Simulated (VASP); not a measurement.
# P in VASP: single point with PBEsol+D3(BJ)

Aim: the single point of P with PBEsol+D3(BJ).

Everything below comes from runs of VASP 6.6.1. Logs are shortened: lines on timing, memory, paths and dates and some standing lists are left out, and cuts for length are marked.

## (1) The cell of the first run

The cell holds a sheet with vacuum, 4 atoms: a = 3.285 Å, b = 4.293 Å, c = 28.000 Å, α = 90.00°, β = 90.00°, γ = 90.00°.

## (2) Single point, PBEsol+D3(BJ)

INCAR

```
SYSTEM = P
PREC     = Accurate       ! precision mode
ENCUT    = 400            ! plane-wave cutoff, eV
EDIFF    = 1E-6           ! SCF threshold, eV
ISMEAR   = 0              ! smearing method
SIGMA    = 0.03           ! smearing width, eV
LREAL    = .FALSE.        ! projectors in reciprocal space
LASPH    = .TRUE.         ! aspherical terms in the spheres
NELM     = 120            ! most SCF steps
ALGO     = Normal         ! electronic algorithm
ISIF     = 2              ! what is computed and relaxed
LWAVE    = .FALSE.        ! write WAVECAR
LCHARG   = .FALSE.        ! write CHGCAR
LDIPOL   = .TRUE.       
IDIPOL   = 3            
DIPOL    = 0.5 0.5 0.288
GGA      = PS             ! functional
IVDW     = 12             ! dispersion correction
NBANDS   = 18             ! bands
GGA_COMPAT= .FALSE.      
NELMDL   = -8
```

KPOINTS

```
regular mesh
0
G
  10 8 1
  0 0 0
```

POSCAR

```
P
1.0
    3.2848939826      0.0000000000      0.0000000000
    0.0000000000      4.2930053151      0.0000000000
    0.0000000000      0.0000000000     27.9999999997
P
4
Direct
    0.0000000000      0.0774059252      0.2494718445
    0.5000000000      0.4225940748      0.2494718445
    0.5000000000      0.5774059252      0.3255281555
    0.0000000000      0.9225940748      0.3255281555
```

Potentials or basis: VASP PAW PBE potentials, release 64 (P).

Run with:

```
> cat potpaw_PBE.64/P/POTCAR > POTCAR
> mpirun -np 1 vasp_std > vasp.out
```

OUTCAR:

```text
SYSTEM = P
   PREC = Accurate
   ENCUT = 400
   EDIFF = 1E-6
   ISMEAR = 0
   LREAL = .FALSE.
   LASPH = .TRUE.
   NELM = 120
   ISIF = 2
   GGA = PS
   IVDW = 12
   NELMDL = -8
 IVDW          = 12

 ion  position               nearest neighbor table
   1  0.000  0.077  0.249-   2 2.21   2 2.21   4 2.23
   2  0.500  0.423  0.249-   1 2.21   1 2.21   3 2.23
   3  0.500  0.577  0.326-   4 2.21   4 2.21   2 2.23
   4  0.000  0.923  0.326-   3 2.21   3 2.21   1 2.23

  LATTYP: Found a simple orthorhombic cell.
 ALAT       =     3.2848939826
 B/A-ratio  =     1.3068931107
 C/A-ratio  =     8.5238671775

  Lattice vectors:

 A1 = (   3.2848939826,   0.0000000000,   0.0000000000)
 A2 = (   0.0000000000,   4.2930053151,   0.0000000000)
 A3 = (   0.0000000000,   0.0000000000,  27.9999999997)

Analysis of symmetry for initial positions (statically):
=====================================================================
 Subroutine PRICEL returns:
 Original cell was already a primitive cell.

 Routine SETGRP: Setting up the symmetry group for a
 simple orthorhombic supercell.

 Subroutine GETGRP returns: Found  8 space group operations
 (whereof  2 operations were pure point group operations)
 out of a pool of  8 trial point group operations.

The static configuration has the point symmetry C_1h.
 The point group associated with its full space group is D_2h.

Analysis of symmetry for dynamics (positions and initial velocities):
=====================================================================
 Subroutine PRICEL returns:
 Original cell was already a primitive cell.

 Routine SETGRP: Setting up the symmetry group for a
 simple orthorhombic supercell.

 Subroutine GETGRP returns: Found  8 space group operations
 (whereof  2 operations were pure point group operations)
 out of a pool of  8 trial point group operations.

The dynamic configuration has the point symmetry C_1h.
 The point group associated with its full space group is D_2h.

 Subroutine INISYM returns: Found  8 space group operations
 (whereof  2 operations are pure point group operations),
 and found     1 'primitive' translations

----------------------------------------------------------------------------------------

                                     Primitive cell

  volume of cell :     394.8579

  direct lattice vectors                    reciprocal lattice vectors
     3.284893983  0.000000000  0.000000000     0.304423828  0.000000000  0.000000000
     0.000000000  4.293005315  0.000000000     0.000000000  0.232937051  0.000000000
     0.000000000  0.000000000 28.000000000     0.000000000  0.000000000  0.035714286

  length of vectors
     3.284893983  4.293005315 28.000000000     0.304423828  0.232937051  0.035714286

  position of ions in fractional coordinates (direct lattice)
     0.000000000  0.077405925  0.249471845
     0.500000000  0.422594075  0.249471845
     0.500000000  0.577405925  0.325528156
     0.000000000  0.922594075  0.325528156

  ion indices of the primitive-cell ions
   primitive index   ion index
                 1           1
                 2           2
                 3           3
                 4           4

----------------------------------------------------------------------------------------

 KPOINTS: regular mesh

Automatic generation of k-mesh.
 Grid dimensions read from file:
 generate k-points for:   10    8    1

 Generating k-lattice:

  Cartesian coordinates                     Fractional coordinates (reciprocal lattice)
     0.030442383  0.000000000  0.000000000     0.100000000  0.000000000  0.000000000
     0.000000000  0.029117131  0.000000000     0.000000000  0.125000000  0.000000000
     0.000000000  0.000000000  0.035714286     0.000000000  0.000000000  1.000000000

  Length of vectors
     0.030442383  0.029117131  0.035714286

  Shift w.r.t. Gamma in fractional coordinates (k-lattice)
     0.000000000  0.000000000  0.000000000

 Subroutine IBZKPT returns following result:
 ===========================================

 Found     30 irreducible k-points:

 Following reciprocal coordinates:
            Coordinates               Weight
  0.000000  0.000000  0.000000      1.000000
  0.100000  0.000000  0.000000      2.000000
  0.200000  0.000000  0.000000      2.000000
  0.300000  0.000000  0.000000      2.000000
  0.400000  0.000000  0.000000      2.000000
  0.500000  0.000000  0.000000      1.000000
[... 16 lines left out ...]
  0.400000  0.375000  0.000000      4.000000
  0.500000  0.375000  0.000000      2.000000
 [... further k-points ...]
   k-points           NKPTS =     30   k-points in BZ     NKDIM =     30   number of bands    NBANDS=     18
   number of dos      NEDOS =    301   number of ions     NIONS =      4
   total plane-waves  NPLWV = 129024
   dimension x,y,z NGX =    24 NGY =   28 NGZ =  192
   dimension x,y,z NGXF=    48 NGYF=   56 NGZF=  384
   ions per type =               4
   NGX,Y,Z   is equivalent  to a cutoff of  12.15, 10.84, 11.40 a.u.
   NGXF,Y,Z  is equivalent  to a cutoff of  24.29, 21.69, 22.80 a.u.
 SYSTEM =  P
   PREC   = accura    normal or accurate (medium, high low for compatibility)
   ISTART =      0    job   : 0-new  1-cont  2-samecut
   ICHARG =      2    charge: 1-file 2-atom 10-const
   ISPIN  =      1    spin polarized calculation?
   LNONCOLLINEAR =      F non collinear calculations
   LSORBIT =      F    spin-orbit coupling
   LASPH  =      T    aspherical Exc in radial PAW
   ENCUT  =  400.0 eV  29.40 Ry    5.42 a.u.   5.36  7.00 45.66*2*pi/ulx,y,z
   NELM   =    120;   NELMIN=  2; NELMDL= -8     # of ELM steps
   EDIFF  = 0.1E-05   stopping-criterion for ELM
   LREAL  =      F    real-space projection
[... 7 lines left out ...]
   TEBEG  =    0.0;   TEEND  =   0.0 temperature during run
   PSTRESS=    0.0 pullay stress
   NELECT =      20.0000    total number of electrons
   NUPDOWN=      -1.0000    fix difference up-down
   EMIN   =  10.00;   EMAX   =-10.00  energy-range for DOS
   EFERMI =   0.00;   METHOD = LEGACY
   ISMEAR =     0;   SIGMA  =   0.03  broadening in eV -4-tet -1-fermi 0-gaus
   EFERMI_NEDOS =   21; number of points for ismear=-14 and -15
   IALGO  =     38    algorithm
   IMIX   =      4    mixing-type and parameters
     AMIX     =   0.40;   BMIX     =  1.00
     AMIX_MAG =   1.60;   BMIX_MAG =  1.00
  volume/ion in A,a.u.               =      98.71       666.16
  Fermi-wavevector in a.u.,A,eV,Ry     =   0.605719  1.144643  4.991917  0.366896
  Thomas-Fermi vector in A             =   1.659547
   LORBIT       =      0    0 simple, 1 ext, 2 COOP (PROOUT), +10 PAW based schemes
   GGA     = PS    functional components
   LHFCALC =     F    Hartree Fock is set to
   AEXX    =    0.0000 exact exchange contribution
   IVDW    =    12    specifies the selected vdW correction
   LEPSILON=     F    determine dielectric tensor
   LRPA    =     F    only Hartree local field effects (RPA)
 non-spin polarized calculation
 Gauss-broadening in eV      SIGMA  =   0.03
  energy-cutoff  :      400.00
  volume of cell :      394.86
 maximum number of plane-waves:      7234
 NGX is ok and might be reduce to    24

 dipolmoment           0.000000      0.000000     -0.000063 electrons x Angstroem

 number of electron      19.9999995 magnetization

 dipolmoment           0.000000      0.000000      0.000003 electrons x Angstroem

 Free energy of the ion-electron system (eV)
  ---------------------------------------------------
  ext. energy  EPLUGINS =         0.00000000
  ---------------------------------------------------
  free energy    TOTEN  =       -22.83083444 eV

  energy without entropy =      -22.83083444  energy(sigma->0) =      -22.83083444

 E-fermi :  -2.5501     XC(G=0):  -2.2793

 val. band max:       -2.7012241304   @ k =   0.0000   0.0000   0.0000
 cond. band min:      -2.1665224997   @ k =   0.0000   0.0000   0.0000
 fundamental gap:      0.5347016307
 Fermi energy:        -2.5500587639

 k-point     1 :       0.0000    0.0000    0.0000
  band No.  band energies     occupation
      1     -18.1327      2.00000
      2     -15.3683      2.00000
      3     -11.6165      2.00000
      4      -8.6903      2.00000
      5      -7.6844      2.00000
      6      -7.0814      2.00000
[... 10 lines left out ...]
     17       2.1748      0.00000
     18       2.4442      0.00000

 k-point     2 :       0.1000    0.0000    0.0000
  band No.  band energies     occupation
      1     -18.0112      2.00000
      2     -15.2426      2.00000
      3     -11.7092      2.00000
      4      -8.5919      2.00000
      5      -7.5738      2.00000
      6      -7.2524      2.00000
[... 10 lines left out ...]
     17       2.3153      0.00000
     18       2.5641      0.00000

 k-point     3 :       0.2000    0.0000    0.0000
  band No.  band energies     occupation
      1     -17.6486      2.00000
      2     -14.8666      2.00000
      3     -12.1084      2.00000
      4      -8.3085      2.00000
      5      -8.1214      2.00000
      6      -7.8002      2.00000
[... 10 lines left out ...]
     17       2.2368      0.00000
     18       2.6909      0.00000

 k-point     4 :       0.3000    0.0000    0.0000
  band No.  band energies     occupation
      1     -17.0518      2.00000
      2     -14.2436      2.00000
      3     -12.9623      2.00000
      4      -9.5439      2.00000
      5      -8.0806      2.00000
      6      -7.8897      2.00000
[... 375 lines left out ...]
      4     -10.7554      2.00000
      5      -9.0555      2.00000
      6      -8.3168      2.00000
[... 10 lines left out ...]
     17       3.8070      0.00000
     18       4.1514      0.00000

 k-point    23 :       0.4000    0.3750    0.0000
  band No.  band energies     occupation
      1     -15.5500      2.00000
      2     -14.6727      2.00000
      3     -12.6191      2.00000
      4     -11.6320      2.00000
      5      -8.9144      2.00000
      6      -8.1314      2.00000
[... 10 lines left out ...]
     17       3.7561      0.00000
     18       4.2900      0.00000

 k-point    24 :       0.5000    0.3750    0.0000
  band No.  band energies     occupation
      1     -14.8031      2.00000
      2     -14.8031      2.00000
      3     -12.5346      2.00000
      4     -12.5346      2.00000
      5      -8.1744      2.00000
      6      -8.1744      2.00000
[... 10 lines left out ...]
     17       3.3942      0.00000
     18       3.3942      0.00000

 [... further k-points ...]

------------------------ aborting loop because EDIFF is reached ----------------------------------------

 vacuum level on the upper side and lower side of the slab       (xc-potential included)        -0.007        -0.007

 Edisp (eV)   -0.71805

 E8    (eV) :    -0.4457

  FORCE on cell =-STRESS in cart. coord.  units (eV):
  Direction    XX          YY          ZZ          XY          YZ          ZX
  --------------------------------------------------------------------------------------
  -------------------------------------------------------------------------------------
  Total      -0.02262    -0.03241    -0.08901     0.00000     0.00000     0.00000
  in kB      -0.09178    -0.13149    -0.36119     0.00000     0.00000     0.00000
  external pressure =       -0.19 kB  Pullay stress =        0.00 kB

 VOLUME and BASIS-vectors are now :
 -----------------------------------------------------------------------------
  energy-cutoff  :      400.00
  volume of cell :      394.86
      direct lattice vectors                 reciprocal lattice vectors
     3.284893983  0.000000000  0.000000000     0.304423828  0.000000000  0.000000000
     0.000000000  4.293005315  0.000000000     0.000000000  0.232937051  0.000000000
     0.000000000  0.000000000 28.000000000     0.000000000  0.000000000  0.035714286

 POSITION                                       TOTAL-FORCE (eV/Angst)
 -----------------------------------------------------------------------------------
      0.00000      0.33230      6.98521         0.000000      0.015577      0.018635
      1.64245      1.81420      6.98521        -0.000000     -0.015577      0.018635
      1.64245      2.47881      9.11479         0.000000      0.015577     -0.018635
      0.00000      3.96070      9.11479        -0.000000     -0.015577     -0.018635
 -----------------------------------------------------------------------------------
    total drift:                               -0.000000      0.000000      0.000038

  FREE ENERGIE OF THE ION-ELECTRON SYSTEM (eV)
  ---------------------------------------------------
  free  energy   TOTEN  =       -23.5488874556 eV

  energy  without entropy=      -23.5488874556  energy(sigma->0) =      -23.54888746

 vacuum level on the upper side and lower side of the slab         2.087         2.086
```

It took 3.1 min on 1 thread of Intel Xeon (Emerald Rapids), shared host; peak memory 0.4 GiB.

Results:

```yaml
Free_energy: -23.5489 eV
Largest_force: 0.024 eV/Å
Band_gap_on_the_k_mesh: 0.53 eV
Dispersion_energy_per_atom: -0.180 eV
```

Forces in eV/Å, atoms in the order of the input:
```
P    0.000  0.016  0.019
P    0.000 -0.016  0.019
P    0.000  0.016 -0.019
P    0.000 -0.016 -0.019
```

Caveat: the PAW data sets were made with another functional, which shifts forces and pressure a little.
